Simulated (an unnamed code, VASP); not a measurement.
## Fe: VASP beside the unnamed code

```
CELL_PARAMETERS angstrom
1.66537 -1.69100 0.00000
1.66537 1.69100 0.00000
0.00000 0.00000 3.63397
ATOMIC_POSITIONS crystal
Fe 0.50000 0.50000 0.50000
Fe 0.00000 0.00000 0.00000
```

Change from the starting cell: volume scaled by 0.94, LAPW.

Alike in both runs: task single point; functional LDA; k mesh 13 × 13 × 9; occupations fermi-dirac, width 0.08 eV; collinear spin.

```csv
,VASP,unnamed code
version,VASP 6.6.1,unnamed code
potentials or method,"VASP PAW LDA potentials, release 64 (Fe), cutoff 600 eV","all-electron LAPW, scalar-relativistic"
```

VASP gave:

* pressure (GPa): -12.3
* traceless stress, the component that is largest in VASP (GPa): -8.96
* net moment per atom (μB): 0.00
* size of the moment on the site where the two differ most (μB): 1.06

What did the unnamed code give for the same quantities?

Pressure (GPa): -10.8; traceless stress, the component that is largest in VASP (GPa): -8.06; net moment per atom (μB): 0.00; size of the moment on the site where the two differ most (μB): 1.18.

LDA's correlation is that of Perdew and Zunger in VASP and of Perdew and Wang (1992) in the unnamed code. Site moments also hang on the region over which each program counts them. The unnamed code ran all-electron here, and VASP with PAW potentials.

Run times:

|  | VASP | unnamed code |
| --- | --- | --- |
| wall time | not given | 74 s |
| run on | 1 core | 1 thread |
| processor | virtual AMD Turin | Arm Neoverse V1 |
| launch command | `mpirun -np 1 vasp_std > vasp.out` | `dft run input.yaml --threads 1 --pin off --max-ram 3072MiB --backend cpu --events-out ev --progress --plain --runs-dir out` |

Each run was timed once on a shared host, so it is rough. A run may also have computed things that aren't shown. The unnamed code was a development build. These times show the scale of the cost.
